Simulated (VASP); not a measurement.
# Br (Im-3m) in VASP: a series of runs

Br is run at these levels: LDA; tasks: relaxation of cell and atoms, single point.

Everything below comes from runs of VASP 6.6.1. Logs are shortened: lines on timing, memory, paths and dates and some standing lists are left out, and cuts for length are marked.

### Step 1. The cell of the first run

It takes space group Im-3m (No. 229, cubic). The conventional cell has a = 3.209 Å, b = 3.209 Å, c = 3.209 Å, α = 90.00°, β = 90.00°, γ = 90.00°. Br (site symmetry m-3m) has 14 Br at 2.78 to 3.21 Å within 3.7 Å.

### Step 2. Relaxation of cell and atoms, LDA, target pressure 35 GPa, at which the enthalpy is minimised

INCAR reads:

```
SYSTEM = Br
  ALGO = Normal
  EDIFF = 1E-7
  EDIFFG = -0.005
  ENCUT = 500
  GGA_COMPAT = .False.
  IBRION = 2
  ISIF = 3
  ISMEAR = -1
  LASPH = .True.
  LCHARG = .False.
  LREAL = .False.
  LWAVE = .False.
  NELM = 120
  NELMIN = 4
  NSW = 60
  PREC = Accurate
  PSTRESS = 350.0
  SIGMA = 0.1
```

KPOINTS reads:

```
k-points
0
Gamma
  16 16 16
  0 0 0
```

POSCAR reads:

```
Br
1.0
   -1.6045091769      1.6045091769      1.6045091769
    1.6045091769     -1.6045091769      1.6045091769
    1.6045091769      1.6045091769     -1.6045091769
Br
1
Direct
    0.0000000000      0.0000000000      0.0000000000
```

Potentials or basis: VASP PAW LDA potentials, release 64 (Br).

Started as:

```
cat potpaw_LDA.64/Br/POTCAR > POTCAR
mpirun -np 1 vasp_std > vasp.out
```

OUTCAR:

```text
SYSTEM = Br
   EDIFF = 1E-7
   EDIFFG = -0.005
   ENCUT = 500
   IBRION = 2
   ISIF = 3
   ISMEAR = -1
   LASPH = .True.
   LREAL = .False.
   NELM = 120
   NELMIN = 4
   NSW = 60
   PREC = Accurate
   PSTRESS = 350.0

 ion  position               nearest neighbor table
   1  0.000  0.000  0.000-

  LATTYP: Found a body centered cubic cell.
 ALAT       =     3.2090183538

  Lattice vectors:

 A1 = (  -1.6045091769,   1.6045091769,   1.6045091769)
 A2 = (   1.6045091769,  -1.6045091769,   1.6045091769)
 A3 = (   1.6045091769,   1.6045091769,  -1.6045091769)

Analysis of symmetry for initial positions (statically):
=====================================================================
 Subroutine PRICEL returns:
 Original cell was already a primitive cell.

 Routine SETGRP: Setting up the symmetry group for a
 body centered cubic supercell.

 Subroutine GETGRP returns: Found 48 space group operations
 (whereof 48 operations were pure point group operations)
 out of a pool of 48 trial point group operations.

The static configuration has the point symmetry O_h .

Analysis of symmetry for dynamics (positions and initial velocities):
=====================================================================
 Subroutine PRICEL returns:
 Original cell was already a primitive cell.

 Routine SETGRP: Setting up the symmetry group for a
 body centered cubic supercell.

 Subroutine GETGRP returns: Found 48 space group operations
 (whereof 48 operations were pure point group operations)
 out of a pool of 48 trial point group operations.

The dynamic configuration has the point symmetry O_h .

 Subroutine INISYM returns: Found 48 space group operations
 (whereof 48 operations are pure point group operations),
 and found     1 'primitive' translations

----------------------------------------------------------------------------------------

                                     Primitive cell

  volume of cell :      16.5229

  direct lattice vectors                    reciprocal lattice vectors
    -1.604509177  1.604509177  1.604509177     0.000000000  0.311621776  0.311621776
     1.604509177 -1.604509177  1.604509177     0.311621776  0.000000000  0.311621776
     1.604509177  1.604509177 -1.604509177     0.311621776  0.311621776  0.000000000

  length of vectors
     2.779091416  2.779091416  2.779091416     0.440699743  0.440699743  0.440699743

  position of ions in fractional coordinates (direct lattice)
     0.000000000  0.000000000  0.000000000

  ion indices of the primitive-cell ions
   primitive index   ion index
                 1           1

----------------------------------------------------------------------------------------

 KPOINTS: k-points

Automatic generation of k-mesh.
 Grid dimensions read from file:
 generate k-points for:   16   16   16

 Generating k-lattice:

  Cartesian coordinates                     Fractional coordinates (reciprocal lattice)
     0.000000000  0.019476361  0.019476361     0.062500000  0.000000000  0.000000000
     0.019476361  0.000000000  0.019476361     0.000000000  0.062500000  0.000000000
     0.019476361  0.019476361  0.000000000     0.000000000  0.000000000  0.062500000

  Length of vectors
     0.027543734  0.027543734  0.027543734

  Shift w.r.t. Gamma in fractional coordinates (k-lattice)
     0.000000000  0.000000000  0.000000000

 Subroutine IBZKPT returns following result:
 ===========================================

 Found    145 irreducible k-points:

 Following reciprocal coordinates:
            Coordinates               Weight
  0.000000  0.000000  0.000000      1.000000
  0.062500  0.000000  0.000000     12.000000
  0.125000  0.000000  0.000000     12.000000
  0.187500  0.000000  0.000000     12.000000
  0.250000  0.000000  0.000000     12.000000
  0.312500  0.000000  0.000000     12.000000
[... 16 lines left out ...]
  0.187500  0.187500  0.000000     24.000000
  0.250000  0.187500  0.000000     48.000000
 [... further k-points ...]
   k-points           NKPTS =    145   k-points in BZ     NKDIM =    145   number of bands    NBANDS=      7
   number of dos      NEDOS =    301   number of ions     NIONS =      1
   total plane-waves  NPLWV =   8000
   dimension x,y,z NGX =    20 NGY =   20 NGZ =   20
   dimension x,y,z NGXF=    40 NGYF=   40 NGZF=   40
   ions per type =               1
   NGX,Y,Z   is equivalent  to a cutoff of  11.96, 11.96, 11.96 a.u.
   NGXF,Y,Z  is equivalent  to a cutoff of  23.93, 23.93, 23.93 a.u.
 SYSTEM =  Br
   PREC   = accura    normal or accurate (medium, high low for compatibility)
   ISTART =      0    job   : 0-new  1-cont  2-samecut
   ICHARG =      2    charge: 1-file 2-atom 10-const
   ISPIN  =      1    spin polarized calculation?
   LNONCOLLINEAR =      F non collinear calculations
   LSORBIT =      F    spin-orbit coupling
   LASPH  =      T    aspherical Exc in radial PAW
   ENCUT  =  500.0 eV  36.75 Ry    6.06 a.u.   5.07  5.07  5.07*2*pi/ulx,y,z
   NELM   =    120;   NELMIN=  4; NELMDL= -5     # of ELM steps
   EDIFF  = 0.1E-06   stopping-criterion for ELM
   LREAL  =      F    real-space projection
   EDIFFG = -.5E-02   stopping-criterion for IOM
   NSW    =     60    number of steps for IOM
   IBRION =      2    ionic relax: 0-MD 1-quasi-New 2-CG
   NFREE  =      1    steps in history (QN), initial steepest desc. (CG)
   ISIF   =      3    stress and relaxation
   ISYM   =      2    0-nonsym 1-usesym 2-fastsym
   POTIM  = 0.5000    time-step for ionic-motion
   TEBEG  =    0.0;   TEEND  =   0.0 temperature during run
   PSTRESS=  350.0 pullay stress
   NELECT =       7.0000    total number of electrons
   NUPDOWN=      -1.0000    fix difference up-down
   EMIN   =  10.00;   EMAX   =-10.00  energy-range for DOS
   EFERMI =   0.00;   METHOD = LEGACY
   ISMEAR =    -1;   SIGMA  =   0.10  broadening in eV -4-tet -1-fermi 0-gaus
   EFERMI_NEDOS =   21; number of points for ismear=-14 and -15
   IALGO  =     38    algorithm
   IMIX   =      4    mixing-type and parameters
     AMIX     =   0.40;   BMIX     =  1.00
     AMIX_MAG =   1.60;   BMIX_MAG =  1.00
  volume/ion in A,a.u.               =      16.52       111.50
  Fermi-wavevector in a.u.,A,eV,Ry     =   1.229547  2.323508 20.569111  1.511787
  Thomas-Fermi vector in A             =   2.364430
   LORBIT       =      0    0 simple, 1 ext, 2 COOP (PROOUT), +10 PAW based schemes
   GGA     = CA    functional components
   LHFCALC =     F    Hartree Fock is set to
   AEXX    =    0.0000 exact exchange contribution
   IVDW    =     0    specifies the selected vdW correction
   LEPSILON=     F    determine dielectric tensor
   LRPA    =     F    only Hartree local field effects (RPA)
 conjugate gradient relaxation of ions
 non-spin polarized calculation
  energy-cutoff  :      500.00
  volume of cell :       16.52
 maximum number of plane-waves:       430
   NGX = 11   NGY = 11   NGZ = 11

--------------------------------------- Ionic step        1  -------------------------------------------

 number of electron       7.0000001 magnetization

 Free energy of the ion-electron system (eV)
  ---------------------------------------------------
  ext. energy  EPLUGINS =         0.00000000
  ---------------------------------------------------
  free energy    TOTEN  =        -1.08320599 eV

  energy without entropy =       -1.05480151  energy(sigma->0) =       -1.06900375

------------------------ aborting loop because EDIFF is reached ----------------------------------------

  FORCE on cell =-STRESS in cart. coord.  units (eV):
  Direction    XX          YY          ZZ          XY          YZ          ZX
  --------------------------------------------------------------------------------------
  -------------------------------------------------------------------------------------
  Total        3.9543439      3.9543439      3.9543439     -0.0000000      0.0000000     -0.0000000
  in kB      383.4408776    383.4408776    383.4408776     -0.0000000      0.0000000     -0.0000000
  external PRESSURE =      33.4408776 kB  Pullay stress =     350.0000000 kB
[... 59 lines left out ...]
  enthalpy is  TOTEN    =         2.5335994762 eV   P V=        3.7926458289

--------------------------------------- Ionic step        3  -------------------------------------------

 number of electron       7.0000003 magnetization

 Free energy of the ion-electron system (eV)
  ---------------------------------------------------
  ext. energy  EPLUGINS =         0.00000000
  ---------------------------------------------------
  free energy    TOTEN  =        -1.14907589 eV

  energy without entropy =       -1.11994409  energy(sigma->0) =       -1.13450999

 E-fermi :   7.8610     XC(G=0): -11.7443

 val. band max:        7.8427428974   @ k =  -0.2500   0.2500   0.1250
 cond. band min:       7.8615473111   @ k =   0.3125   0.1875   0.0000
 fundamental gap:      0.0188044136
 Fermi energy:         7.8610408593

 k-point     1 :       0.0000    0.0000    0.0000
  band No.  band energies     occupation
      1     -11.6290      2.00000
      2       9.6572      0.00000
      3       9.6572      0.00000
      4       9.6572      0.00000
      5      19.5098      0.00000
      6      20.6132      0.00000
      7      20.6132      0.00000
[... 221 lines left out ...]
 k-point    24 :       0.2500    0.1875    0.0000
  band No.  band energies     occupation
      1      -8.6325      2.00000
      2       1.5536      2.00000
      3       4.8698      2.00000
      4       8.0467      0.27012
      5      16.7333      0.00000
      6      18.6541      0.00000
      7      22.8776      0.00000

 [... further k-points ...]

------------------------ aborting loop because EDIFF is reached ----------------------------------------

  FORCE on cell =-STRESS in cart. coord.  units (eV):
  Direction    XX          YY          ZZ          XY          YZ          ZX
  --------------------------------------------------------------------------------------
  -------------------------------------------------------------------------------------
  Total        3.6696439      3.6696439      3.6696439      0.0000000      0.0000000     -0.0000000
  in kB      349.7368360    349.7368360    349.7368360      0.0000000      0.0000000     -0.0000000
  external PRESSURE =      -0.2631640 kB  Pullay stress =     350.0000000 kB
[... 16 lines left out ...]
  FREE ENERGIE OF THE ION-ELECTRON SYSTEM (eV)
  ---------------------------------------------------
  free  energy   TOTEN  =        -1.1490758924 eV

  energy  without entropy=       -1.1199440941  energy(sigma->0) =       -1.13450999

  enthalpy is  TOTEN    =         2.5233292675 eV   P V=        3.6724051600

 reached required accuracy - stopping structural energy minimisation
```

Wall time 14 s (1 thread of Intel Xeon 8481C, shared host); peak memory 0.13 GiB.

Results:

```yaml
Free_energy: -1.1491 eV
Relaxed_volume: 16.81 Å³/atom
Relaxed_cell: a = 2.795 Å, b = 2.795 Å, c = 2.795 Å, α = 109.47°, β = 109.47°, γ = 109.47°
Space_group_after_relaxing_to_0.1_Å: Im-3m (No. 229)
Energy_change_on_relaxing_the_run_minimises_the_enthalpy: -65.9 meV/atom
Ionic_steps: 3
Pressure_after_relaxing: 35.0 GPa
Band_gap_on_the_k_mesh: zero (an odd number of electrons rules out a gap without spin polarisation)
```

Step by step:
```csv
step,energy change (eV),largest force (eV/Å),pressure (GPa),volume (Å³)
1,0.0000,0.0000,38.34,16.52
2,-0.1758,0.0000,29.20,17.36
3,-0.0659,0.0000,34.97,16.81
```

Final structure:
```xyz
1
Lattice="-1.6138 1.6138 1.6138 1.6138 -1.6138 1.6138 1.6138 1.6138 -1.6138" Properties=species:S:1:pos:R:3 pbc="T T T"
Br    0.0000    0.0000    0.0000
```

Levels at points of the mesh, in eV from the Fermi level:
| k point | band 2 | band 3 | band 4 | band 5 | band 6 | band 7 |
| --- | --- | --- | --- | --- | --- | --- |
| (0.00, 0.00, 0.00) | 1.80 | 1.80 | 1.80 | 11.65 | 12.75 | 12.75 |
| (0.50, 0.00, 0.00) | -8.74 | -1.42 | 0.91 | 6.71 | 8.26 | 18.62 |
| (0.50, 0.50, 0.50) | -4.98 | -4.98 | -4.98 | 3.53 | 3.53 | 24.11 |

Caveat: the cell is relaxed towards a set pressure, so the run minimises the enthalpy, not the energy; an odd number of electrons without spin polarisation forces a metal; a magnetic or distorted state may lie lower.

[end of part 1 of 2]
